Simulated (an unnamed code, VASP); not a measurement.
## CuO in VASP and in the unnamed code

```
Cu O
1.0
     2.05761   -2.05883    0.00000
     2.05761    2.05883    0.00000
     0.00000    0.00000    5.14391
Cu O
2 2
Direct
  0.00000 0.50000 0.00000
  0.50000 0.00000 0.50000
  0.50000 0.50000 0.25000
  0.50000 0.50000 0.75000
```

Alike in both runs: functional PBE; dispersion D3(BJ); k mesh 14 × 14 × 8; occupations gaussian, width 0.1 eV; no spin polarisation.

The unnamed code relaxed the structure, and its values are those at the end. VASP's run is a single point on that final structure, the one shown.

|  | VASP | unnamed code |
| --- | --- | --- |
| version | VASP 6.6.1 | unnamed code |
| potentials or method | VASP PAW PBE potentials, release 64 (Cu_sv_GW, O) | scalar-relativistic, plane waves, PAW |
| plane-wave cutoff (eV) | 820 | 420 |
| valence electrons in the cell | 50 | 50 |

VASP gave:

```
gap on the k mesh at the Fermi level (eV) : none
pressure (GPa)                            : -0.7
```

What did the unnamed code give for the same quantities?

gap on the k mesh at the Fermi level (eV): none; pressure (GPa): 0.0.

A gap of «none» marks a metal or a gap that the smearing closes.

Run times:

|  | VASP | unnamed code |
| --- | --- | --- |
| wall time | not given | 147 s |
| run on | 1 core | 1 thread |
| processor | Intel Xeon Platinum 8259CL (Skylake/Cascade Lake) | Arm Neoverse V1 |
| launch command | `mpirun -np 1 vasp_std > vasp.out` | `dft run input.yaml --threads 1 --pin off --max-ram 2560MiB --backend cpu --events-out ev --progress --plain --runs-dir out` |

Each time is that of a single run on a shared host, so it is rough. The unnamed code's time covers its whole relaxation, of 7 steps. The unnamed code was a development build.
